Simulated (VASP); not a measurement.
Input of a VASP 6.6.1 run:

INCAR

```
SYSTEM = Sb
PREC = Accurate ; ENCUT = 600
EDIFF = 1E-8 ; ISMEAR = -1
SIGMA = 0.15 ; LREAL = .FALSE.
LASPH = .TRUE. ; NELM = 80
ALGO = Normal ; ISIF = 3
LWAVE = .FALSE. ; LCHARG = .FALSE.
NBANDS = 8 ; IBRION = 6
NFREE = 2 ; POTIM = 0.015
NSW = 1
```

File KPOINTS:

```
Automatic mesh
0
G
  14 14 14
  0 0 0
```

POSCAR

```
Sb
1.0
    3.0833436100      0.0000000000      0.0000000000
    0.0000000000      3.0833436100      0.0000000000
    0.0000000000      0.0000000000      3.0833436100
Sb
1
Direct
    0.0000000000      0.0000000000      0.0000000000
```

Potentials or basis: VASP PAW LDA potentials, release 64 (Sb).

Command:

```sh
$ cat potpaw_LDA.64/Sb/POTCAR > POTCAR
$ mpirun -np 1 vasp_std > vasp.out
```

(1) Estimate the elastic constants C11, C12, C44.

(2) Predict the Voigt bulk modulus.

Answers

(1) 149, 9, 11 GPa.

(2) 56 GPa.

Pressure term: the cell is under a tension of 2.2 GPa (a pressure of −2.2 GPa), the mean of the first three numbers on OUTCAR's first "in kB" line. With IBRION = 6, VASP's tables follow a convention in which the nine constants of the upper-left block (C11, C12, …, C33) lack the cell's pressure, while stability, moduli and sound speeds follow from the slopes of stress against strain, which include it. So 2.2 GPa was taken from those nine, and the others, such as C44, are unchanged. That makes C11 149 GPa in place of 152, and the Voigt bulk modulus 56 GPa in place of 58.

Caveat: the cell is under stress, which shifts elastic constants.

Timing: the LDA elastic-constant run behind this took 10 min on one MPI rank of Intel Xeon Platinum 8488C (Sapphire Rapids). The host was shared with other jobs.
